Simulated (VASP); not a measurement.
Write the native input for VASP 6.6.1 that does the following.

| Property | Result |
| --- | --- |
| Task | single point |
| Functional | PBE |
| Potentials or basis | VASP PAW PBE potentials, release 64 (Cr_pv, S, Se) |
| Cutoff | 400 eV |
| k mesh | 6 × 6 × 1 |
| Occupations | methfessel-paxton, width 0.05 eV |
| Spin | no spin polarisation |
| Dipole correction | yes |
| Further INCAR settings | ALGO = Normal; EDIFF = 1e-06; NBANDS = 19; NELMDL = -8 |

The structure of CrSeS lies in POSCAR:

```
CrSeS
1.0
    3.1546729291      0.0000000000      0.0000000000
   -1.5773364646      2.7320268972      0.0000000000
    0.0000000000      0.0000000000     29.8097977360
Cr S Se
1 1 1
Direct
    0.0000000000      0.0000000000      0.3046117830
    0.3333333333      0.6666666667      0.3508380494
    0.6666666667      0.3333333333      0.2502926433
```

These files were run (other wordings do the same):

INCAR

```
PREC = Accurate
ENCUT = 400
EDIFF = 1E-6
ISMEAR = 1
SIGMA = 0.05
LREAL = False
LASPH = True
NELM = 120
ALGO = Normal
ISIF = 2
LWAVE = False
LCHARG = False
LDIPOL = True
IDIPOL = 3
DIPOL = 0.5 0.5 0.302
GGA = PE
NBANDS = 19
GGA_COMPAT = False
NELMDL = -8
```

KPOINTS

```
Automatic mesh
0
Gamma
  6 6 1
```

Potentials or basis: VASP PAW PBE potentials, release 64 (Cr_pv, S, Se).

Run with:

```sh
$ cat potpaw_PBE.64/Cr_pv/POTCAR potpaw_PBE.64/S/POTCAR potpaw_PBE.64/Se/POTCAR > POTCAR
$ mpirun -np 1 vasp_std > vasp.out
```

It gave:

| Item | Value |
| --- | --- |
| Largest force | 0.243 eV/Å |
| Band gap on the k mesh | zero (bands 12 and 13 overlap by 0.01 eV) |

Caveat: the k points lie up to 0.38 Å⁻¹ apart; the run has no spin polarisation.

Wall time 30 s on 1 thread of Intel(R) Xeon(R) 6975P-C (Granite Rapids), on a shared host, peak memory 0.32 GiB.
